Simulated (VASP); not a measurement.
# C (P6_3/mmc) in VASP: settings compared

Aim: see how the results for C move with the level of theory and the settings. Levels: r2SCAN, PBE. Tasks: single point.

Everything below comes from runs of VASP 6.6.1. Logs are shortened: lines on timing, memory, paths and dates and some standing lists are left out, and cuts for length are marked.

## Step 1: The cell of the first run

It takes space group P6_3/mmc (No. 194, hexagonal). The conventional cell has a = 2.512 Å, b = 2.512 Å, c = 12.392 Å, α = 90.00°, β = 90.00°, γ = 120.00°. Within 2.1 Å of C (site symmetry 3m) lie 4 C at 1.54 Å. C (site symmetry 3m) has 4 C at 1.54 Å within 2.1 Å. Within 2.1 Å of C (site symmetry 3m) lie 4 C at 1.54 to 1.57 Å.

## Step 2: Single point, r2SCAN

POSCAR reads:

```
C
1.0
    2.5123842038      0.0000000000      0.0000000000
   -1.2561921019      2.1757885446      0.0000000000
    0.0000000000      0.0000000000     12.3918044625
C
12
Direct
    0.6666666667      0.3333333333      0.3549449544
    0.3333333333      0.6666666667      0.8549449544
    0.6666666667      0.3333333333      0.1450550456
    0.3333333333      0.6666666667      0.6450550456
    0.6666666667      0.3333333333      0.4792357444
    0.3333333333      0.6666666667      0.9792357444
    0.6666666667      0.3333333333      0.0207642556
    0.3333333333      0.6666666667      0.5207642556
    0.0000000000      0.0000000000      0.8131715713
    0.0000000000      0.0000000000      0.3131715713
    0.0000000000      0.0000000000      0.6868284287
    0.0000000000      0.0000000000      0.1868284287
```

INCAR.step1 reads:

```
SYSTEM = C
ALGO = Normal
EDIFF = 1E-4
ENCUT = 520
GGA = PE
ISMEAR = -1
LASPH = .True.
LCHARG = .False.
LREAL = .False.
LWAVE = .True.
NBANDS = 36
NELM = 60
PREC = Accurate
SIGMA = 0.05
```

INCAR.step2 reads:

```
SYSTEM = C
ALGO = Normal
EDIFF = 1E-6
ENCUT = 520
ISIF = 2
ISMEAR = -1
ISTART = 1
LASPH = .True.
LCHARG = .True.
LELF = .True.
LMIXTAU = .True.
LREAL = .False.
LVHAR = .True.
LWAVE = .False.
METAGGA = R2SCAN
NBANDS = 36
NELM = 60
PREC = Accurate
SIGMA = 0.05
```

KPOINTS reads:

```
k-points
0
Gamma
  12 12 3
  0 0 0
```

Potentials or basis: VASP PAW PBE potentials, release 64 (C).

Command:

```bash
$ cat potpaw_PBE.64/C/POTCAR > POTCAR
$ cp INCAR.step1 INCAR
$ mpirun -np 1 vasp_std > vasp.out
$ cp INCAR.step2 INCAR
$ mpirun -np 1 vasp_std > vasp.out
```

OUTCAR:

```text
SYSTEM = C
   EDIFF = 1E-6
   ENCUT = 520
   ISIF = 2
   ISMEAR = -1
   ISTART = 1
   LASPH = .True.
   LREAL = .False.
   METAGGA = R2SCAN
   NELM = 60
   PREC = Accurate

 ion  position               nearest neighbor table
   1  0.667  0.333  0.355-  10 1.54  10 1.54  10 1.54   5 1.54
   2  0.333  0.667  0.855-   9 1.54   9 1.54   9 1.54   6 1.54
   3  0.667  0.333  0.145-  12 1.54  12 1.54  12 1.54   7 1.54
   4  0.333  0.667  0.645-  11 1.54  11 1.54  11 1.54   8 1.54
   5  0.667  0.333  0.479-   8 1.54   8 1.54   8 1.54   1 1.54
   6  0.333  0.667  0.979-   7 1.54   7 1.54   7 1.54   2 1.54
   7  0.667  0.333  0.021-   6 1.54   6 1.54   6 1.54   3 1.54
   8  0.333  0.667  0.521-   5 1.54   5 1.54   5 1.54   4 1.54
   9  0.000  0.000  0.813-   2 1.54   2 1.54   2 1.54  11 1.57
  10  0.000  0.000  0.313-   1 1.54   1 1.54   1 1.54  12 1.57
  11  0.000  0.000  0.687-   4 1.54   4 1.54   4 1.54   9 1.57
  12  0.000  0.000  0.187-   3 1.54   3 1.54   3 1.54  10 1.57

  LATTYP: Found a hexagonal cell.
 ALAT       =     2.5123842038
 C/A-ratio  =     4.9322887971

  Lattice vectors:

 A1 = (   2.5123842038,   0.0000000000,   0.0000000000)
 A2 = (  -1.2561921019,   2.1757885446,   0.0000000000)
 A3 = (   0.0000000000,   0.0000000000,  12.3918044625)

Analysis of symmetry for initial positions (statically):
=====================================================================
 Subroutine PRICEL returns:
 Original cell was already a primitive cell.

 Routine SETGRP: Setting up the symmetry group for a
 hexagonal supercell.

 Subroutine GETGRP returns: Found 24 space group operations
 (whereof 12 operations were pure point group operations)
 out of a pool of 24 trial point group operations.

The static configuration has the point symmetry D_3d.
 The point group associated with its full space group is D_6h.

Analysis of symmetry for dynamics (positions and initial velocities):
=====================================================================
 Subroutine PRICEL returns:
 Original cell was already a primitive cell.

 Routine SETGRP: Setting up the symmetry group for a
 hexagonal supercell.

 Subroutine GETGRP returns: Found 24 space group operations
 (whereof 12 operations were pure point group operations)
 out of a pool of 24 trial point group operations.

The dynamic configuration has the point symmetry D_3d.
 The point group associated with its full space group is D_6h.

 Subroutine INISYM returns: Found 24 space group operations
 (whereof 12 operations are pure point group operations),
 and found     1 'primitive' translations

----------------------------------------------------------------------------------------

                                     Primitive cell

  volume of cell :      67.7388

  direct lattice vectors                    reciprocal lattice vectors
     2.512384204  0.000000000  0.000000000     0.398028295  0.229801743  0.000000000
    -1.256192102  2.175788545  0.000000000     0.000000000  0.459603486  0.000000000
     0.000000000  0.000000000 12.391804462     0.000000000  0.000000000  0.080698497

  length of vectors
     2.512384204  2.512384204 12.391804462     0.459603486  0.459603486  0.080698497

  position of ions in fractional coordinates (direct lattice)
     0.666666667  0.333333333  0.354944954
     0.333333333  0.666666667  0.854944954
     0.666666667  0.333333333  0.145055046
     0.333333333  0.666666667  0.645055046
     0.666666667  0.333333333  0.479235744
     0.333333333  0.666666667  0.979235744
     0.666666667  0.333333333  0.020764256
     0.333333333  0.666666667  0.520764256
     0.000000000  0.000000000  0.813171571
     0.000000000  0.000000000  0.313171571
     0.000000000  0.000000000  0.686828429
     0.000000000  0.000000000  0.186828429

  ion indices of the primitive-cell ions
   primitive index   ion index
                 1           1
                 2           2
                 3           3
                 4           4
                 5           5
                 6           6
                 7           7
                 8           8
                 9           9
                10          10
                11          11
                12          12

----------------------------------------------------------------------------------------

 KPOINTS: k-points

Automatic generation of k-mesh.
 Grid dimensions read from file:
 generate k-points for:   12   12    3

 Generating k-lattice:

  Cartesian coordinates                     Fractional coordinates (reciprocal lattice)
     0.033169025  0.019150145  0.000000000     0.083333333  0.000000000  0.000000000
     0.000000000  0.038300291  0.000000000     0.000000000  0.083333333  0.000000000
     0.000000000  0.000000000  0.026899499     0.000000000  0.000000000  0.333333333

  Length of vectors
     0.038300291  0.038300291  0.026899499

  Shift w.r.t. Gamma in fractional coordinates (k-lattice)
     0.000000000  0.000000000  0.000000000

 Subroutine IBZKPT returns following result:
 ===========================================

 Found     38 irreducible k-points:

 Following reciprocal coordinates:
            Coordinates               Weight
  0.000000  0.000000  0.000000      1.000000
  0.083333  0.000000  0.000000      6.000000
  0.166667  0.000000  0.000000      6.000000
  0.250000  0.000000  0.000000      6.000000
  0.333333  0.000000  0.000000      6.000000
  0.416667 -0.000000  0.000000      6.000000
[... 16 lines left out ...]
  0.250000  0.000000  0.333333     12.000000
  0.333333  0.000000  0.333333     12.000000
 [... further k-points ...]
   k-points           NKPTS =     38   k-points in BZ     NKDIM =     38   number of bands    NBANDS=     36
   number of dos      NEDOS =    301   number of ions     NIONS =     12
   total plane-waves  NPLWV =  38400
   dimension x,y,z NGX =    20 NGY =   20 NGZ =   96
   dimension x,y,z NGXF=    40 NGYF=   40 NGZF=  192
   ions per type =              12
   NGX,Y,Z   is equivalent  to a cutoff of  13.23, 13.23, 12.88 a.u.
   NGXF,Y,Z  is equivalent  to a cutoff of  26.47, 26.47, 25.76 a.u.
 SYSTEM =  C
   PREC   = accura    normal or accurate (medium, high low for compatibility)
   ISTART =      1    job   : 0-new  1-cont  2-samecut
   ICHARG =      0    charge: 1-file 2-atom 10-const
   ISPIN  =      1    spin polarized calculation?
   LNONCOLLINEAR =      F non collinear calculations
   LSORBIT =      F    spin-orbit coupling
   LASPH  =      T    aspherical Exc in radial PAW
   ENCUT  =  520.0 eV  38.22 Ry    6.18 a.u.   4.67  4.67 23.04*2*pi/ulx,y,z
   NELM   =     60;   NELMIN=  2; NELMDL=  0     # of ELM steps
   EDIFF  = 0.1E-05   stopping-criterion for ELM
   LREAL  =      F    real-space projection
   EDIFFG = 0.1E-04   stopping-criterion for IOM
   NSW    =      0    number of steps for IOM
   IBRION =     -1    ionic relax: 0-MD 1-quasi-New 2-CG
   NFREE  =      0    steps in history (QN), initial steepest desc. (CG)
   ISIF   =      2    stress and relaxation
   ISYM   =      2    0-nonsym 1-usesym 2-fastsym
   POTIM  = 0.5000    time-step for ionic-motion
   TEBEG  =    0.0;   TEEND  =   0.0 temperature during run
   PSTRESS=    0.0 pullay stress
   NELECT =      48.0000    total number of electrons
   NUPDOWN=      -1.0000    fix difference up-down
   EMIN   =  10.00;   EMAX   =-10.00  energy-range for DOS
   EFERMI =   0.00;   METHOD = LEGACY
   ISMEAR =    -1;   SIGMA  =   0.05  broadening in eV -4-tet -1-fermi 0-gaus
   EFERMI_NEDOS =   21; number of points for ismear=-14 and -15
   IALGO  =     38    algorithm
   IMIX   =      4    mixing-type and parameters
     AMIX     =   0.40;   BMIX     =  1.00
     AMIX_MAG =   1.60;   BMIX_MAG =  1.00
  volume/ion in A,a.u.               =       5.64        38.09
  Fermi-wavevector in a.u.,A,eV,Ry     =   1.459518  2.758089 28.983036  2.130193
  Thomas-Fermi vector in A             =   2.576076
   LORBIT       =      0    0 simple, 1 ext, 2 COOP (PROOUT), +10 PAW based schemes
   METAGGA = R2SCAN    functional components
   LHFCALC =     F    Hartree Fock is set to
   AEXX    =    0.0000 exact exchange contribution
   IVDW    =     0    specifies the selected vdW correction
   LEPSILON=     F    determine dielectric tensor
   LRPA    =     F    only Hartree local field effects (RPA)
 non-spin polarized calculation
  energy-cutoff  :      520.00
  volume of cell :       67.74
 maximum number of plane-waves:      1847
 NGX is ok and might be reduce to    20

 number of electron      47.9999996 magnetization

 Free energy of the ion-electron system (eV)
  ---------------------------------------------------
  ext. energy  EPLUGINS =         0.00000000
  ---------------------------------------------------
  free energy    TOTEN  =      -117.86247677 eV

  energy without entropy =     -117.86247677  energy(sigma->0) =     -117.86247677

 E-fermi :  10.8769     XC(G=0): -14.2825

 val. band max:        9.8755908040   @ k =   0.0000   0.0000   0.0000
 cond. band min:      14.5379286913   @ k =   0.3333   0.0000   0.0000
 fundamental gap:      4.6623378873
 Fermi energy:        10.8769215034

 k-point     1 :       0.0000    0.0000    0.0000
  band No.  band energies     occupation
      1     -12.9895      2.00000
      2     -12.2351      2.00000
      3     -12.1486      2.00000
      4      -9.8945      2.00000
      5      -9.8254      2.00000
      6      -7.0901      2.00000
[... 28 lines left out ...]
     35      18.2675      0.00000
     36      18.3864      0.00000

 k-point     2 :       0.0833    0.0000    0.0000
  band No.  band energies     occupation
      1     -12.8097      2.00000
      2     -12.0563      2.00000
      3     -11.9703      2.00000
      4      -9.7204      2.00000
      5      -9.6521      2.00000
      6      -6.9282      2.00000
[... 28 lines left out ...]
     35      18.7320      0.00000
     36      18.9333      0.00000

 k-point     3 :       0.1667    0.0000    0.0000
  band No.  band energies     occupation
      1     -12.2721      2.00000
      2     -11.5220      2.00000
      3     -11.4376      2.00000
      4      -9.2012      2.00000
      5      -9.1355      2.00000
      6      -6.4448      2.00000
[... 28 lines left out ...]
     35      19.0588      0.00000
     36      20.1357      0.00000

 k-point     4 :       0.2500    0.0000    0.0000
  band No.  band energies     occupation
      1     -11.3841      2.00000
      2     -10.6396      2.00000
      3     -10.5588      2.00000
      4      -8.3469      2.00000
      5      -8.2872      2.00000
      6      -5.6502      2.00000
[... 28 lines left out ...]
     35      19.6922      0.00000
     36      20.9380      0.00000

 k-point     5 :       0.3333    0.0000    0.0000
  band No.  band energies     occupation
      1     -10.1625      2.00000
      2      -9.4272      2.00000
      3      -9.3561      2.00000
      4      -7.1867      2.00000
      5      -7.1442      2.00000
      6      -4.5824      2.00000
[... 655 lines left out ...]
 k-point    22 :       0.1667    0.0000    0.3333
  band No.  band energies     occupation
      1     -12.1839      2.00000
      2     -11.9203      2.00000
      3     -10.8683      2.00000
      4     -10.0951      2.00000
      5      -8.1193      2.00000
      6      -7.0504      2.00000
[... 28 lines left out ...]
     35      19.2592      0.00000
     36      20.0193      0.00000

 k-point    23 :       0.2500    0.0000    0.3333
  band No.  band energies     occupation
      1     -11.2967      2.00000
      2     -11.0354      2.00000
      3      -9.9945      2.00000
      4      -9.2305      2.00000
      5      -7.2860      2.00000
      6      -6.2400      2.00000
[... 28 lines left out ...]
     35      20.1268      0.00000
     36      20.5004      0.00000

 k-point    24 :       0.3333    0.0000    0.3333
  band No.  band energies     occupation
      1     -10.0765      2.00000
      2      -9.8195      2.00000
      3      -8.7995      2.00000
      4      -8.0533      2.00000
      5      -6.1690      2.00000
      6      -5.1607      2.00000
[... 28 lines left out ...]
     35      19.4738      0.00000
     36      20.1207      0.00000

 [... further k-points ...]
[... 5 lines left out ...]
  --------------------------------------------------------------------------------------
  -------------------------------------------------------------------------------------
  Total        0.4617799      0.4617799      0.4515078      0.0000000      0.0000000     -0.0000000
  in kB       10.9221545     10.9221545     10.6791959      0.0000000      0.0000000     -0.0000000
  external PRESSURE =      10.8411683 kB  Pullay stress =       0.0000000 kB

 VOLUME and BASIS-vectors are now :
 -----------------------------------------------------------------------------
  energy-cutoff  :      520.00
  volume of cell :       67.74
      direct lattice vectors                 reciprocal lattice vectors
     2.512384204  0.000000000  0.000000000     0.398028295  0.229801743  0.000000000
    -1.256192102  2.175788545  0.000000000     0.000000000  0.459603486  0.000000000
     0.000000000  0.000000000 12.391804462     0.000000000  0.000000000  0.080698497

 POSITION                                       TOTAL-FORCE (eV/Angst)
 -----------------------------------------------------------------------------------
      1.25619      0.72526      4.39841        -0.000000      0.000000     -0.000522
     -0.00000      1.45053     10.59431         0.000000     -0.000000     -0.000522
      1.25619      0.72526      1.79749        -0.000000      0.000000      0.000522
     -0.00000      1.45053      7.99340         0.000000     -0.000000      0.000522
      1.25619      0.72526      5.93860        -0.000000      0.000000      0.002047
     -0.00000      1.45053     12.13450         0.000000     -0.000000      0.002047
      1.25619      0.72526      0.25731        -0.000000      0.000000     -0.002047
     -0.00000      1.45053      6.45321         0.000000      0.000000     -0.002047
      0.00000      0.00000     10.07666         0.000000      0.000000     -0.008669
      0.00000      0.00000      3.88076        -0.000000     -0.000000     -0.008669
      0.00000      0.00000      8.51104         0.000000     -0.000000      0.008669
      0.00000      0.00000      2.31514        -0.000000      0.000000      0.008669
 -----------------------------------------------------------------------------------
    total drift:                                0.000000     -0.000000      0.000000

  FREE ENERGIE OF THE ION-ELECTRON SYSTEM (eV)
  ---------------------------------------------------
  free  energy   TOTEN  =      -117.8624767659 eV

  energy  without entropy=     -117.8624767659  energy(sigma->0) =     -117.86247677
```

It took 4.1 min on 1 thread of AMD EPYC 7R13 (Zen 3), shared host; peak memory 0.19 GiB.

Results:

| Item | Value |
| --- | --- |
| Free energy | -117.8625 eV |
| Pressure | 1.1 GPa |
| Largest force | 0.009 eV/Å |
| Band gap on the k mesh | 4.66 eV (least direct gap 5.63 eV) |

Forces in eV/Å, atoms in the order of the input:
```
C    0.000  0.000 -0.001
C    0.000  0.000 -0.001
C    0.000  0.000  0.001
C    0.000  0.000  0.001
C    0.000  0.000  0.002
C    0.000  0.000  0.002
C    0.000  0.000 -0.002
C    0.000  0.000 -0.002
C    0.000  0.000 -0.009
C    0.000  0.000 -0.009
C    0.000  0.000  0.009
C    0.000  0.000  0.009
```

Levels at points of the mesh, in eV from the valence-band top:
```csv
k point,band 21,band 22,band 23,band 24,band 25,band 26,band 27,band 28
"(0.00, 0.00, 0.00)",-1.05,-0.16,0.00,0.00,5.63,5.63,5.76,6.80
"(0.50, 0.00, 0.00)",-4.34,-4.29,-3.84,-3.11,4.86,5.50,5.56,5.89
```

Caveat: the PAW data sets were made with another functional, which shifts forces and pressure a little. A k mesh can miss the band edges.

## Step 3: Single point, PBE

This run uses another cell than the first one, of 5.67 Å³/atom.

INCAR reads:

```
  ALGO = Normal
  EDIFF = 1E-6
  ENCUT = 600
  GGA = PE
  GGA_COMPAT = False
  ISIF = 2
  ISMEAR = 0
  LASPH = True
  LCHARG = True
  LELF = True
  LREAL = False
  LVHAR = True
  LWAVE = False
  NBANDS = 36
  NELM = 120
  PREC = Accurate
  SIGMA = 0.01
```

KPOINTS reads:

```
k-points
0
Gamma
  6 6 2
```

POSCAR reads:

```
C
1.0
    2.5221000000      0.0000000000      0.0000000000
   -1.2610500000      2.1842026709      0.0000000000
    0.0000000000      0.0000000000     12.3557000000
C
12
Direct
    0.6666666667      0.3333333333      0.3541700000
    0.3333333333      0.6666666667      0.8541700000
    0.6666666667      0.3333333333      0.1458300000
    0.3333333333      0.6666666667      0.6458300000
    0.6666666667      0.3333333333      0.4791700000
    0.3333333333      0.6666666667      0.9791700000
    0.6666666667      0.3333333333      0.0208300000
    0.3333333333      0.6666666667      0.5208300000
    0.0000000000      0.0000000000      0.8125000000
    0.0000000000      0.0000000000      0.3125000000
    0.0000000000      0.0000000000      0.6875000000
    0.0000000000      0.0000000000      0.1875000000
```

Potentials or basis: VASP PAW PBE potentials, release 64 (C).

Command:

```bash
$ cat potpaw_PBE.64/C/POTCAR > POTCAR
$ mpirun -np 1 vasp_std > vasp.out
```

Wall time 40 s (1 thread of Intel Xeon 8481C, shared host); peak memory 0.19 GiB.

It converged, with:

- Free energy: -109.0209 eV
- Pressure: 2.1 GPa
- Largest force: 0.341 eV/Å
- Band gap on the k mesh: 4.38 eV (least direct gap 5.30 eV)

Forces in eV/Å, atoms in the order of the input:
```
C    0.000  0.000  0.304
C    0.000  0.000  0.304
C    0.000  0.000 -0.304
C    0.000  0.000 -0.304
C    0.000  0.000 -0.020
C    0.000  0.000 -0.020
C    0.000  0.000  0.020
C    0.000  0.000  0.020
C    0.000  0.000  0.341
C    0.000  0.000  0.341
C    0.000  0.000 -0.341
C    0.000  0.000 -0.341
```

Stress tensor (GPa, compression positive):
```
-0.51  0.00  0.00
 0.00 -0.51  0.00
 0.00  0.00  7.36
```

Levels at points of the mesh, in eV from the valence-band top:
```csv
k point,band 20,band 21,band 22,band 23,band 24,band 25,band 26,band 27,band 28,band 29
"(0.00, 0.00, 0.00)",-0.98,-0.98,-0.15,0.00,0.00,5.30,5.30,5.66,6.37,6.37
"(0.50, 0.00, 0.00)",-4.31,-4.06,-4.06,-3.63,-2.89,4.52,5.10,5.26,5.62,6.84
"(0.00, 0.00, 0.50)",-1.33,-0.33,-0.33,-0.33,-0.33,5.69,5.69,5.69,5.69,6.27
"(0.50, 0.00, 0.50)",-4.97,-3.76,-3.76,-3.24,-3.24,4.69,4.69,5.89,5.89,6.00
```

Caveat: the k points lie up to 0.48 Å⁻¹ apart. A k mesh can miss the band edges.
